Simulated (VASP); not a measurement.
Runs of VASP 6.6.1 on BaTiO3. The structure is that of space group Pm-3m (No. 221), or close to it. The cells are those of the table. 

```csv
task,potentials or basis,cell,cutoff (eV),gap on the mesh (eV),pressure (GPa),largest force (eV/Å)
single point,"VASP PAW PBE potentials, release 64 (Ba_sv, Ti_sv, O)","a = 3.984, b = 4.039, c = 4.039 Å, angles 89.3, 90.0, 90.0°, 5 atoms",520,1.75,2.0,0.24
single point,"VASP PAW PBE potentials, release 64 (Ba_sv, Ti_sv, O)","a = 3.984, b = 3.978, c = 3.978 Å, angles 91.0, 90.0, 90.0°, 5 atoms",520,1.85,7.5,0.14
electric field gradients,"VASP PAW PBE potentials, release 64 (Ba_sv, Ti_sv, O_h)","a = 4.062, b = 4.097, c = 4.097 Å, angles 89.8, 90.0, 90.0°, 5 atoms",1000,1.68,-5.3,0.37
electric field gradients,"VASP PAW PBE potentials, release 64 (Ba_sv, Ti_sv, O)","a = 3.984, b = 4.039, c = 4.039 Å, angles 89.3, 90.0, 90.0°, 5 atoms",520,1.75,2.0,0.24
electric field gradients,"VASP PAW PBE potentials, release 64 (Ba_sv, Ti_sv, O)","a = 4.037, b = 4.071, c = 4.071 Å, angles 89.8, 90.0, 90.0°, 5 atoms",520,(b),(a),0.31
```

Alike in all rows: level PBE; no spin polarisation; k mesh 8 × 8 × 8; smearing fermi-dirac 0.05 eV.

Q: Fill in the values left out.

A: (a) -2.7; (b) 1.71.

Caveats: spin-orbit coupling is left out, which moves the levels of the heavy elements; the cell stands under pressure (at least some runs); the cell stands under tension (at least some runs).

A k mesh can miss the band edges, and the runs leave out spin-orbit coupling on Ba.

Run times: 5 timed runs behind this (inputs of 5 atoms) needed 1.9 to 8.2 min of wall time each (median 2.2 min), on one MPI rank of Intel Xeon Platinum 8259CL (Skylake/Cascade Lake) or Intel Xeon Platinum 8488C (Sapphire Rapids). Launch command: `mpirun -np 1 vasp_std > vasp.out`. The hosts were shared, so the times are rough.
